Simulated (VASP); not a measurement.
Write the native input for VASP 6.6.1 that does the following.

| Property | Result |
| --- | --- |
| Task | relaxation of cell and atoms |
| Functional | PBE |
| Potentials or basis | VASP PAW PBE potentials, release 64 (Dy_3, O), 4f in core |
| Cutoff | 600 eV |
| k mesh | 4 × 4 × 6 |
| Occupations | gaussian, width 0.1 eV |
| Spin | no spin polarisation |
| Dipole correction | no |
| Mended | yes |
| Further INCAR settings | ALGO = Normal; EDIFF = 1e-07; IBRION = 2; EDIFFG = -0.04; NSW = 90; ISIF = 3 |

The structure of Dy3O2 lies in POSCAR:

```
Dy3O2
1.0
    5.0200864800      0.0000000000      0.0000000000
    0.0000000000      5.0200864800      0.0000000000
    0.0000000000      0.0000000000      3.6807533900
Dy O
3 2
Direct
    0.5000000000      0.5000000000      0.5000000000
    0.0000000000      0.5000000000      0.5000000000
    0.5000000000      0.0000000000      0.5000000000
    0.0000000000      0.0000000000      0.0000000000
    0.0000000000      0.0000000000      0.5000000000
```

The cell was built from a structure type or drawn by symmetry, and may not be a known phase.

The input as run:

INCAR

```
PREC = Accurate
ENCUT = 600
EDIFF = 1E-7
ISMEAR = 0
SIGMA = 0.1
LREAL = False
LASPH = True
NELM = 200
ALGO = Normal
ISIF = 3
LWAVE = False
LCHARG = False
GGA = PE
IBRION = 2
NSW = 90
EDIFFG = -0.04
GGA_COMPAT = False
NELMIN = 4
LMAXMIX = 6
```

KPOINTS

```
regular mesh
0
Gamma
  4 4 6
```

Potentials or basis: VASP PAW PBE potentials, release 64 (Dy_3, O), 4f in core.

Command:

```console
$ cat potpaw_PBE.64/Dy_3/POTCAR potpaw_PBE.64/O/POTCAR > POTCAR
$ mpirun -np 1 vasp_std > vasp.out
```

Results of the run:

- Relaxed volume: 22.25 Å³/atom
- Relaxed cell: a = 5.496 Å, b = 5.496 Å, c = 3.683 Å, α = 90.00°, β = 90.00°, γ = 90.00°
- Space group after relaxing (to 0.1 Å): P4/mmm (No. 123)
- Energy gained by relaxing: 125.2 meV/atom
- Ionic steps: 6
- Pressure after relaxing: 0.0 GPa
- Band gap on the k mesh: zero (an odd number of electrons rules out a gap without spin polarisation)

Caveat: the volume moved by over 15 % at a fixed basis, so the end points are rough; spin-orbit coupling is left out, which moves the levels of the heavy elements; the 4f electrons are frozen in the core, so they carry no moment and show no levels; an odd number of electrons without spin polarisation forces a metal; a magnetic or distorted state may lie lower; the run has no spin polarisation.

Run time: 4.7 min on 1 thread of Intel(R) Xeon(R) Platinum 8124M CPU @ 3.00GHz (Skylake/Cascade Lake), with other jobs on the host, peak memory 0.26 GiB.
